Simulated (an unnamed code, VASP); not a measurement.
## Si3N4 in VASP and in the unnamed code

```
CELL_PARAMETERS angstrom
-3.27734 3.27734 3.27734
3.27734 -3.27734 3.27734
3.27734 3.27734 -3.27734
ATOMIC_POSITIONS crystal
Si 0.25000 0.12500 0.87500
Si 0.87500 0.25000 0.12500
Si 0.75000 0.37500 0.62500
Si 0.62500 0.75000 0.37500
Si 0.12500 0.87500 0.25000
Si 0.37500 0.62500 0.75000
N 0.56270 0.56270 0.56270
N 0.43730 0.50000 0.00000
N 0.50000 0.00000 0.93730
N 0.00000 0.43730 0.50000
N 0.93730 0.50000 0.00000
N 0.06270 0.06270 0.06270
N 0.00000 0.93730 0.50000
N 0.50000 0.00000 0.43730
```

Alike in both runs: task relaxation of the atoms; functional PBE; k mesh 6 × 6 × 6; occupations gaussian, width 0.02 eV; no spin polarisation.

```csv
,VASP,unnamed code
version,VASP 6.6.1,unnamed code
potentials or method,"VASP PAW PBE potentials, release 64 (Si, N)","scalar-relativistic, plane waves, PAW"
plane-wave cutoff (eV),520,420
valence electrons in the cell,64,64
```

VASP gave:

- gap on the k mesh at the Fermi level, each at its own relaxed structure (eV): 3.91

Problem. Which values does the unnamed code return?

Solution. gap on the k mesh at the Fermi level, each at its own relaxed structure (eV): 3.92.

The unnamed code's warnings: stress scf threshold loose.

Run times:

- unnamed code: 10 s of wall time on 4 threads of an Intel Xeon at 2.7 GHz, started by `dft run input.yaml --threads 4 --pin off --max-ram 10240MiB --backend cpu --events-out ev --progress --plain --runs-dir out`.

Each time is that of a single run on a host shared with other jobs, which can slow it. The unnamed code's time covers its whole relaxation, of 3 steps. The unnamed code was a development build.
